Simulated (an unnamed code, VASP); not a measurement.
# LiF in VASP and in the unnamed code

INCAR

```
PREC = Accurate
ENCUT = 600
EDIFF = 1E-7
ISMEAR = 0
SIGMA = 0.1
LREAL = False
LASPH = True
NELM = 60
ALGO = Normal
ISIF = 3
LWAVE = False
LCHARG = False
GGA = PE
IBRION = 2
NSW = 90
EDIFFG = -0.04
```

Contents of KPOINTS:

```
regular mesh
0
Gamma
  4 4 6
```

POSCAR

```
LiF
1.0
    5.1758363400      0.0000000000      0.0000000000
    0.0000000000      5.1758363400      0.0000000000
    0.0000000000      0.0000000000      2.7675993400
Li F
4 4
Direct
    0.1032208100      0.3296015700      0.2416469600
    0.8967791900      0.6703984300      0.7416469600
    0.6703984300      0.1032208100      0.9916469600
    0.3296015700      0.8967791900      0.4916469600
    0.3296015700      0.1032208100      0.0083530400
    0.6703984300      0.8967791900      0.5083530400
    0.8967791900      0.3296015700      0.7583530400
    0.1032208100      0.6703984300      0.2583530400
```

Input for the unnamed code:

```yaml
crystal:
  lattice:
    - [5.17583634, 0.0, 0.0]
    - [0.0, 5.17583634, 0.0]
    - [0.0, 0.0, 2.76759934]
  atoms:
    - { symbol: Li, position: [0.10322081, 0.32960157, 0.24164696] }
    - { symbol: Li, position: [0.89677919, 0.67039843, 0.74164696] }
    - { symbol: Li, position: [0.67039843, 0.10322081, 0.99164696] }
    - { symbol: Li, position: [0.32960157, 0.89677919, 0.49164696] }
    - { symbol: F, position: [0.32960157, 0.10322081, 0.00835304] }
    - { symbol: F, position: [0.67039843, 0.89677919, 0.50835304] }
    - { symbol: F, position: [0.89677919, 0.32960157, 0.75835304] }
    - { symbol: F, position: [0.10322081, 0.67039843, 0.25835304] }
basis:
  ecutwfc: 420
kpoints:
  mp_grid: { grid: [4, 4, 6] }
hamiltonian:
  xc: pbe
scf:
  occupations: { method: gaussian, width: 0.1 }
  lower_state_search: "off"
output:
  forces: true
  stress: true
  eigenvalues: true
relax:
  adjacent_minimum: "off"
  f_tol: 0.04
  max_steps: 70
  cell: { stress_tol: 0.4 }
```

Alike in both runs: task relaxation of cell and atoms; functional PBE; k mesh 4 × 4 × 6; occupations gaussian, width 0.1 eV; no spin polarisation.

|  | VASP | unnamed code |
| --- | --- | --- |
| version | VASP 6.6.1 | unnamed code |
| potentials or method | VASP PAW PBE potentials, release 64 (Li_sv, F), cutoff 600 eV | scalar-relativistic, plane waves, PAW |
| valence electrons in the cell | 40 | 40 |

VASP gave:

- gap on the k mesh at the Fermi level, each at its own relaxed structure (eV): 6.98
- relaxed volume (Å³/atom): 11.37
- relaxed length of the cell vector where the two differ most in proportion (Å): 2.920

Estimate the unnamed code's values.

gap on the k mesh at the Fermi level, each at its own relaxed structure (eV): 7.00; relaxed volume (Å³/atom): 11.40; relaxed length of the cell vector where the two differ most in proportion (Å): 2.931.

Noted on VASP's run: the cutoff is under 1.25 times that of the potentials, so the pressure is a little rough; the volume moved by over 15 %.

Time and hardware:

|  | VASP | unnamed code |
| --- | --- | --- |
| wall time | not given | 53 s |
| run on | 1 core | 1 thread |
| processor | AMD EPYC 7R13 (Zen 3) | Arm Neoverse V1 |
| launch command | `mpirun -np 1 vasp_std > vasp.out` | `dft run input.yaml --threads 1 --pin off --max-ram 2560MiB --backend cpu --events-out ev --progress --plain --runs-dir out` |

Each run was timed once on a shared host, so it is rough. The unnamed code's time covers its whole relaxation, of 10 steps. The unnamed code was a development build.
